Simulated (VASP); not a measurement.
# Cr in VASP: further runs

Cr is run at these levels: PBE; tasks: single point, relaxation of cell and atoms.

All numbers are computed with VASP 6.6.1; they aren't measurements. Logs are shortened: lines on timing, memory, paths and dates and some standing lists are left out, and cuts for length are marked.

## (1) The cell of the first run

Symmetry: R-3m, No. 166, trigonal system. Conventional cell: a = 2.510 Å, b = 2.510 Å, c = 6.525 Å, α = 90.00°, β = 90.00°, γ = 120.00°. Cr (site symmetry -3m) has 12 Cr at 2.51 to 2.61 Å within 3.3 Å.

## (2) Single point, PBE, collinear spin, ferromagnetic start (equal xy, yz and zx shear strains of +4 %)

File INCAR:

```
  PREC = Accurate
  ENCUT = 520
  EDIFF = 1E-7
  ISMEAR = -1
  SIGMA = 0.05
  LREAL = F
  LASPH = T
  NELM = 150
  ALGO = Normal
  ISIF = 2
  LWAVE = F
  LCHARG = T
  ISPIN = 2
  MAGMOM = 3
  LORBIT = 11
  LMAXMIX = 4
  GGA = PE
  LELF = T
  LVHAR = T
  NBANDS = 16
```

File KPOINTS:

```
Automatic mesh
0
Gamma
  20 20 20
```

File POSCAR:

```
Cr
1.0
    0.0724438695      1.8473186712      1.8473186712
    1.8473186712      0.0724438695      1.8473186712
    1.8473186712      1.8473186712      0.0724438695
Cr
1
Direct
    0.0000000000      0.0000000000      0.0000000000
```

Potentials or basis: VASP PAW PBE potentials, release 64 (Cr_pv).

Launch:

```sh
$ cat potpaw_PBE.64/Cr_pv/POTCAR > POTCAR
$ mpirun -np 1 vasp_std > vasp.out
```

OUTCAR:

```text
PREC = Accurate
   ENCUT = 520
   EDIFF = 1E-7
   ISMEAR = -1
   LREAL = F
   LASPH = T
   NELM = 150
   ISIF = 2
   ISPIN = 2
   LORBIT = 11
   GGA = PE

 ion  position               nearest neighbor table
   1  0.000  0.000  0.000-

  LATTYP: Found a trigonal (rhomboedric) cell.
 ALAT       =     2.6135073484
 COS(alpha) =     0.5388013830

  Lattice vectors:

 A1 = (   0.0724438695,   1.8473186712,   1.8473186712)
 A2 = (   1.8473186712,   0.0724438695,   1.8473186712)
 A3 = (   1.8473186712,   1.8473186712,   0.0724438695)

Analysis of symmetry for initial positions (statically):
=====================================================================
 Subroutine PRICEL returns:
 Original cell was already a primitive cell.

 Routine SETGRP: Setting up the symmetry group for a
 trigonal (rhombohedral) supercell.

 Subroutine GETGRP returns: Found 12 space group operations
 (whereof 12 operations were pure point group operations)
 out of a pool of 12 trial point group operations.

The static configuration has the point symmetry D_3d.

Analysis of symmetry for dynamics (positions and initial velocities):
=====================================================================
 Subroutine PRICEL returns:
 Original cell was already a primitive cell.

 Routine SETGRP: Setting up the symmetry group for a
 trigonal (rhombohedral) supercell.

 Subroutine GETGRP returns: Found 12 space group operations
 (whereof 12 operations were pure point group operations)
 out of a pool of 12 trial point group operations.

The dynamic configuration has the point symmetry D_3d.

Analysis of structural, dynamic, and magnetic symmetry:
=====================================================================
 Subroutine PRICEL returns:
 Original cell was already a primitive cell.

 Routine SETGRP: Setting up the symmetry group for a
 trigonal (rhombohedral) supercell.

 Subroutine GETGRP returns: Found 12 space group operations
 (whereof 12 operations were pure point group operations)
 out of a pool of 12 trial point group operations.

The overall configuration has the point symmetry D_3d.

 Subroutine INISYM returns: Found 12 space group operations
 (whereof 12 operations are pure point group operations),
 and found     1 'primitive' translations

----------------------------------------------------------------------------------------

                                     Primitive cell

  volume of cell :      11.8670

  direct lattice vectors                    reciprocal lattice vectors
     0.072443869  1.847318671  1.847318671    -0.287127511  0.276292511  0.276292511
     1.847318671  0.072443869  1.847318671     0.276292511 -0.287127511  0.276292511
     1.847318671  1.847318671  0.072443869     0.276292511  0.276292511 -0.287127511

  length of vectors
     2.613507348  2.613507348  2.613507348     0.484888968  0.484888968  0.484888968

  position of ions in fractional coordinates (direct lattice)
     0.000000000  0.000000000  0.000000000

  ion indices of the primitive-cell ions
   primitive index   ion index
                 1           1

----------------------------------------------------------------------------------------

 KPOINTS: Automatic mesh

Automatic generation of k-mesh.
 Grid dimensions read from file:
 generate k-points for:   20   20   20

 Generating k-lattice:

  Cartesian coordinates                     Fractional coordinates (reciprocal lattice)
    -0.014356376  0.013814626  0.013814626     0.050000000  0.000000000 -0.000000000
     0.013814626 -0.014356376  0.013814626     0.000000000  0.050000000 -0.000000000
     0.013814626  0.013814626 -0.014356376     0.000000000  0.000000000  0.050000000

  Length of vectors
     0.024244448  0.024244448  0.024244448

  Shift w.r.t. Gamma in fractional coordinates (k-lattice)
     0.000000000  0.000000000  0.000000000

 Subroutine IBZKPT returns following result:
 ===========================================

 Found    781 irreducible k-points:

 Following reciprocal coordinates:
            Coordinates               Weight
  0.000000  0.000000  0.000000      1.000000
  0.050000 -0.000000 -0.000000      6.000000
  0.100000 -0.000000 -0.000000      6.000000
  0.150000  0.000000  0.000000      6.000000
  0.200000 -0.000000 -0.000000      6.000000
  0.250000  0.000000 -0.000000      6.000000
[... 16 lines left out ...]
 -0.400000  0.050000  0.000000     12.000000
 -0.350000  0.050000 -0.000000     12.000000
 [... further k-points ...]
   k-points           NKPTS =    781   k-points in BZ     NKDIM =    781   number of bands    NBANDS=     16
   number of dos      NEDOS =    301   number of ions     NIONS =      1
   total plane-waves  NPLWV =   8000
   dimension x,y,z NGX =    20 NGY =   20 NGZ =   20
   dimension x,y,z NGXF=    40 NGYF=   40 NGZF=   40
   ions per type =               1
   NGX,Y,Z   is equivalent  to a cutoff of  12.72, 12.72, 12.72 a.u.
   NGXF,Y,Z  is equivalent  to a cutoff of  25.44, 25.44, 25.44 a.u.
 SYSTEM =  unknown system
   PREC   = accura    normal or accurate (medium, high low for compatibility)
   ISTART =      0    job   : 0-new  1-cont  2-samecut
   ICHARG =      2    charge: 1-file 2-atom 10-const
   ISPIN  =      2    spin polarized calculation?
   LNONCOLLINEAR =      F non collinear calculations
   LSORBIT =      F    spin-orbit coupling
   LASPH  =      T    aspherical Exc in radial PAW
   ENCUT  =  520.0 eV  38.22 Ry    6.18 a.u.   4.86  4.86  4.86*2*pi/ulx,y,z
   NELM   =    150;   NELMIN=  2; NELMDL= -5     # of ELM steps
   EDIFF  = 0.1E-06   stopping-criterion for ELM
   LREAL  =      F    real-space projection
   EDIFFG = 0.1E-05   stopping-criterion for IOM
   NSW    =      0    number of steps for IOM
   IBRION =     -1    ionic relax: 0-MD 1-quasi-New 2-CG
   NFREE  =      0    steps in history (QN), initial steepest desc. (CG)
   ISIF   =      2    stress and relaxation
   ISYM   =      2    0-nonsym 1-usesym 2-fastsym
   POTIM  = 0.5000    time-step for ionic-motion
   TEBEG  =    0.0;   TEEND  =   0.0 temperature during run
   PSTRESS=    0.0 pullay stress
   NELECT =      12.0000    total number of electrons
   NUPDOWN=      -1.0000    fix difference up-down
   EMIN   =  10.00;   EMAX   =-10.00  energy-range for DOS
   EFERMI =   0.00;   METHOD = LEGACY
   ISMEAR =    -1;   SIGMA  =   0.05  broadening in eV -4-tet -1-fermi 0-gaus
   EFERMI_NEDOS =   21; number of points for ismear=-14 and -15
   IALGO  =     38    algorithm
   IMIX   =      4    mixing-type and parameters
     AMIX     =   0.40;   BMIX     =  1.00
     AMIX_MAG =   1.60;   BMIX_MAG =  1.00
  volume/ion in A,a.u.               =      11.87        80.08
  Fermi-wavevector in a.u.,A,eV,Ry     =   1.643192  3.105184 36.736839  2.700081
  Thomas-Fermi vector in A             =   2.733368
   LORBIT       =     11    0 simple, 1 ext, 2 COOP (PROOUT), +10 PAW based schemes
   GGA     = PE    functional components
   LHFCALC =     F    Hartree Fock is set to
   AEXX    =    0.0000 exact exchange contribution
   IVDW    =     0    specifies the selected vdW correction
   LEPSILON=     F    determine dielectric tensor
   LRPA    =     F    only Hartree local field effects (RPA)
 spin polarized calculation
  energy-cutoff  :      520.00
  volume of cell :       11.87
 maximum number of plane-waves:       332
   NGX =  9   NGY =  9   NGZ =  9

 number of electron      12.0000004 magnetization      -0.0013317

 number of electron      12.0000004 magnetization       0.0000748

 Free energy of the ion-electron system (eV)
  ---------------------------------------------------
  ext. energy  EPLUGINS =         0.00000000
  ---------------------------------------------------
  free energy    TOTEN  =        -9.13734947 eV

  energy without entropy =       -9.12464726  energy(sigma->0) =       -9.13099836

 E-fermi :  10.3898     XC(G=0): -13.5010

 val. band max:       10.3894232004   @ k =   0.5000   0.1000   0.1000
 cond. band min:      10.3907099427   @ k =  -0.4500   0.1500   0.0500
 fundamental gap:      0.0012867423
 Fermi energy:        10.3898057592

 spin component 1

 k-point     1 :       0.0000    0.0000    0.0000
  band No.  band energies     occupation
      1     -32.1257      1.00000
      2     -31.9815      1.00000
      3     -31.9815      1.00000
      4       2.8463      1.00000
      5       9.4508      1.00000
      6      10.1044      0.99669
[... 8 lines left out ...]
     15      39.5205      0.00000
     16      41.2321      0.00000

 k-point     2 :       0.0500   -0.0000   -0.0000
  band No.  band energies     occupation
      1     -32.1292      1.00000
      2     -32.0031      1.00000
      3     -31.9851      1.00000
      4       2.9511      1.00000
      5       9.4835      1.00000
      6      10.0542      0.99879
[... 8 lines left out ...]
     15      39.5479      0.00000
     16      41.5899      0.00000
[... 387 lines left out ...]
      5       9.4999      1.00000
      6      10.1039      0.99673
[... 8 lines left out ...]
     15      37.7333      0.00000
     16      38.8875      0.00000

 k-point    24 :      -0.3500    0.0500   -0.0000
  band No.  band energies     occupation
      1     -32.7492      1.00000
      2     -32.1895      1.00000
      3     -32.1181      1.00000
      4       6.3292      1.00000
      5       9.6097      1.00000
      6       9.9000      0.99994
[... 8 lines left out ...]
     15      37.5561      0.00000
     16      39.0009      0.00000

 [... further k-points ...]

 spin component 2

 k-point     1 :       0.0000    0.0000    0.0000
  band No.  band energies     occupation
      1     -32.1256      1.00000
      2     -31.9814      1.00000
      3     -31.9814      1.00000
      4       2.8463      1.00000
      5       9.4509      1.00000
      6      10.1045      0.99668
[... 8 lines left out ...]
     15      39.5205      0.00000
     16      41.2321      0.00000

 k-point     2 :       0.0500   -0.0000   -0.0000
  band No.  band energies     occupation
      1     -32.1291      1.00000
      2     -32.0030      1.00000
      3     -31.9850      1.00000
      4       2.9511      1.00000
      5       9.4835      1.00000
      6      10.0542      0.99878
[... 8 lines left out ...]
     15      39.5479      0.00000
     16      41.5899      0.00000
[... 387 lines left out ...]
      5       9.4999      1.00000
      6      10.1039      0.99672
[... 8 lines left out ...]
     15      37.7333      0.00000
     16      38.8876      0.00000

 k-point    24 :      -0.3500    0.0500   -0.0000
  band No.  band energies     occupation
      1     -32.7491      1.00000
      2     -32.1895      1.00000
      3     -32.1180      1.00000
      4       6.3293      1.00000
      5       9.6098      1.00000
      6       9.9000      0.99994
[... 8 lines left out ...]
     15      37.5562      0.00000
     16      39.0009      0.00000

 [... further k-points ...]
[... 5 lines left out ...]
  --------------------------------------------------------------------------------------
  -------------------------------------------------------------------------------------
  Total        0.0126794      0.0126794      0.0126794      0.0238318      0.0238318      0.0238318
  in kB        1.7118575      1.7118575      1.7118575      3.2175611      3.2175611      3.2175611
  external PRESSURE =       1.7118575 kB  Pullay stress =       0.0000000 kB

 VOLUME and BASIS-vectors are now :
 -----------------------------------------------------------------------------
  energy-cutoff  :      520.00
  volume of cell :       11.87
      direct lattice vectors                 reciprocal lattice vectors
     0.072443869  1.847318671  1.847318671    -0.287127511  0.276292511  0.276292511
     1.847318671  0.072443869  1.847318671     0.276292511 -0.287127511  0.276292511
     1.847318671  1.847318671  0.072443869     0.276292511  0.276292511 -0.287127511

 POSITION                                       TOTAL-FORCE (eV/Angst)
 -----------------------------------------------------------------------------------
      0.00000      0.00000      0.00000         0.000000     -0.000000     -0.000000
 -----------------------------------------------------------------------------------
    total drift:                                0.000000      0.000000      0.000000

  FREE ENERGIE OF THE ION-ELECTRON SYSTEM (eV)
  ---------------------------------------------------
  free  energy   TOTEN  =        -9.1373494652 eV

  energy  without entropy=       -9.1246472632  energy(sigma->0) =       -9.13099836

 total charge

# of ion       s       p       d       tot
------------------------------------------
    1        0.443   6.376   4.200  11.019

 magnetization (x)

# of ion       s       p       d       tot
------------------------------------------
    1       -0.000   0.000   0.000   0.000
```

Run time: 5 min. Hardware: 1 thread of Intel Xeon Platinum 8259CL at 2.50GHz (Skylake/Cascade Lake), shared host; peak memory 0.32 GiB.

Results:

* Free energy: -9.1373 eV
* Pressure: 0.2 GPa
* Band gap on the k mesh: zero (filled and empty bands overlap)
* Net moment: 0.00 μB per cell
* Valence electrons inside the program's atomic spheres: Cr 11.02

Stress tensor (GPa, compression positive):
```
0.17 0.32 0.32
0.32 0.17 0.32
0.32 0.32 0.17
```

Levels at points of the mesh, in eV from the Fermi level:
Spin up:
| k point | band 4 | band 5 | band 6 | band 7 | band 8 | band 9 |
| --- | --- | --- | --- | --- | --- | --- |
| (0.00, 0.00, 0.00) | -7.54 | -0.94 | -0.29 | -0.29 | 1.32 | 1.32 |
| (0.50, 0.00, 0.00) | -3.94 | -1.00 | -0.29 | 1.03 | 2.28 | 2.72 |
| (0.50, 0.50, 0.00) | -4.16 | -3.33 | 2.38 | 2.76 | 2.89 | 3.69 |
| (0.50, 0.50, 0.50) | -3.99 | -0.47 | -0.47 | 0.12 | 2.38 | 2.38 |
Spin down:
| k point | band 4 | band 5 | band 6 | band 7 | band 8 | band 9 |
| --- | --- | --- | --- | --- | --- | --- |
| (0.00, 0.00, 0.00) | -7.54 | -0.94 | -0.29 | -0.29 | 1.32 | 1.32 |
| (0.50, 0.00, 0.00) | -3.94 | -1.00 | -0.29 | 1.03 | 2.28 | 2.72 |
| (0.50, 0.50, 0.00) | -4.16 | -3.33 | 2.38 | 2.76 | 2.89 | 3.69 |
| (0.50, 0.50, 0.50) | -3.99 | -0.47 | -0.47 | 0.12 | 2.38 | 2.38 |

Caveat: the cell differs from its parent crystal (equal xy, yz and zx shear strains of +4 %); the starting moments collapsed, and a magnetic state may lie lower.

## (3) Relaxation of cell and atoms, PBE, collinear spin, ferromagnetic start

This run uses another cell than the first one, of 11.12 Å³/atom, 0.937 times its volume.

File INCAR:

```
PREC = Accurate
ENCUT = 600
EDIFF = 1E-6
ISMEAR = -1
SIGMA = 0.05
LREAL = F
LASPH = T
NELM = 150
ALGO = Normal
ISIF = 3
LWAVE = F
LCHARG = F
ISPIN = 2
MAGMOM = 3
LORBIT = 11
LMAXMIX = 4
GGA = PE
IBRION = 2
NSW = 100
EDIFFG = -0.005
```

File KPOINTS:

```
regular mesh
0
Gamma
  20 20 20
```

File POSCAR:

```
Cr
1.0
    0.0000000000      1.7717639764      1.7717639764
    1.7717639764      0.0000000000      1.7717639764
    1.7717639764      1.7717639764      0.0000000000
Cr
1
Direct
    0.0000000000      0.0000000000      0.0000000000
```

Potentials or basis: VASP PAW PBE potentials, release 64 (Cr_pv).

Launch:

```sh
$ cat potpaw_PBE.64/Cr_pv/POTCAR > POTCAR
$ mpirun -np 1 vasp_std > vasp.out
```

It took 1.8 min on 1 thread of Intel Xeon 6975P-C, shared host; peak memory 0.19 GiB.

It converged, with:

```yaml
Free_energy: -9.1300 eV
Relaxed_volume: 11.86 Å³/atom
Relaxed_cell: a = 2.560 Å, b = 2.560 Å, c = 2.560 Å, α = 60.00°, β = 60.00°, γ = 60.00°
Space_group_after_relaxing_to_0.05_Å: Fm-3m (No. 225)
Energy_gained_by_relaxing: 37.7 meV/atom
Ionic_steps: 4
Pressure_after_relaxing: -0.1 GPa
Band_gap_on_the_k_mesh: zero (filled and empty bands overlap)
Net_moment: 0.00 μB per cell
Valence_electrons_inside_the_program's_atomic_spheres: Cr 11.02
```

The path:
```tsv
step	energy change (eV)	largest force (eV/Å)	pressure (GPa)	volume (Å³)
1	0.0000	0.0000	17.38	11.12
2	0.0530	0.0000	-20.04	13.18
3	-0.0377	0.0000	-0.43	11.88
4	-0.0377	0.0000	-0.06	11.86
```

Final structure:
```xyz
1
Lattice="0.0000 1.8101 1.8101 1.8101 0.0000 1.8101 1.8101 1.8101 0.0000" Properties=species:S:1:pos:R:3 pbc="T T T"
Cr    0.0000    0.0000    0.0000
```

Levels at points of the mesh, in eV from the Fermi level:
Spin up:
```tsv
k point	band 2	band 3	band 4	band 5	band 6	band 7	band 8	band 9	band 10	band 11
(0.00, 0.00, 0.00)	-42.36	-42.36	-7.50	-0.43	-0.43	-0.43	1.34	1.34	7.53	19.82
(0.50, 0.00, 0.00)	-42.47	-42.47	-3.90	-0.55	-0.55	0.83	2.54	2.54	7.52	9.39
(0.50, 0.50, 0.00)	-42.66	-42.66	-4.11	-3.27	2.51	2.85	2.85	3.72	7.52	12.38
```
Spin down:
```
           k point  band 4  band 5  band 6  band 7  band 8  band 9
(0.00, 0.00, 0.00)   -7.50   -0.43   -0.43   -0.43    1.34    1.34
(0.50, 0.00, 0.00)   -3.90   -0.55   -0.55    0.83    2.54    2.54
(0.50, 0.50, 0.00)   -4.11   -3.27    2.51    2.85    2.85    3.72
```

Caveat: the starting moments collapsed, and a magnetic state may lie lower.

## (4) Single point, PBE, collinear spin, ferromagnetic start

File INCAR:

```
SYSTEM = Cr
  ALGO = Normal
  EDIFF = 1E-7
  ENCUT = 520
  GGA = PE
  ISIF = 2
  ISMEAR = -1
  ISPIN = 2
  LASPH = .True.
  LCHARG = .False.
  LMAXMIX = 4
  LORBIT = 11
  LREAL = .False.
  LWAVE = .False.
  MAGMOM = 3
  NBANDS = 16
  NELM = 150
  PREC = Accurate
  SIGMA = 0.05
```

File KPOINTS:

```
k-points
0
Gamma
  20 20 20
  0 0 0
```

File POSCAR:

```
Cr
1.0
    0.0000000000      1.8110967365      1.8110967365
    1.8110967365      0.0000000000      1.8110967365
    1.8110967365      1.8110967365      0.0000000000
Cr
1
Direct
    0.0000000000      0.0000000000      0.0000000000
```

Launch:

```sh
$ cat potpaw_PBE.64/Cr_pv/POTCAR > POTCAR
$ mpirun -np 1 vasp_std > vasp.out
```

Run time: 64 s. Hardware: 1 thread of Intel Xeon 6975P-C, shared host; peak memory 0.18 GiB.

Results (log left out):

```yaml
Free_energy: -9.1306 eV
Pressure: -0.5 GPa
Band_gap_on_the_k_mesh: zero (filled and empty bands overlap)
Net_moment: 0.00 μB per cell
Valence_electrons_inside_the_program's_atomic_spheres: Cr 11.01
```

Levels at points of the mesh, in eV from the Fermi level:
Spin up:
```
           k point  band 3  band 4  band 5  band 6  band 7  band 8  band 9  band 10
(0.00, 0.00, 0.00)  -42.37   -7.50   -0.42   -0.42   -0.42    1.33    1.33     7.53
(0.50, 0.00, 0.00)  -42.47   -3.90   -0.54   -0.54    0.83    2.53    2.53     7.52
(0.50, 0.50, 0.00)  -42.66   -4.10   -3.26    2.50    2.84    2.84    3.71     7.52
```
Spin down:
| k point | band 3 | band 4 | band 5 | band 6 | band 7 | band 8 | band 9 | band 10 |
| --- | --- | --- | --- | --- | --- | --- | --- | --- |
| (0.00, 0.00, 0.00) | -42.37 | -7.50 | -0.42 | -0.42 | -0.42 | 1.33 | 1.33 | 7.53 |
| (0.50, 0.00, 0.00) | -42.47 | -3.90 | -0.54 | -0.54 | 0.83 | 2.53 | 2.53 | 7.52 |
| (0.50, 0.50, 0.00) | -42.66 | -4.10 | -3.26 | 2.50 | 2.84 | 2.84 | 3.71 | 7.52 |

Caveat: the starting moments collapsed, and a magnetic state may lie lower.
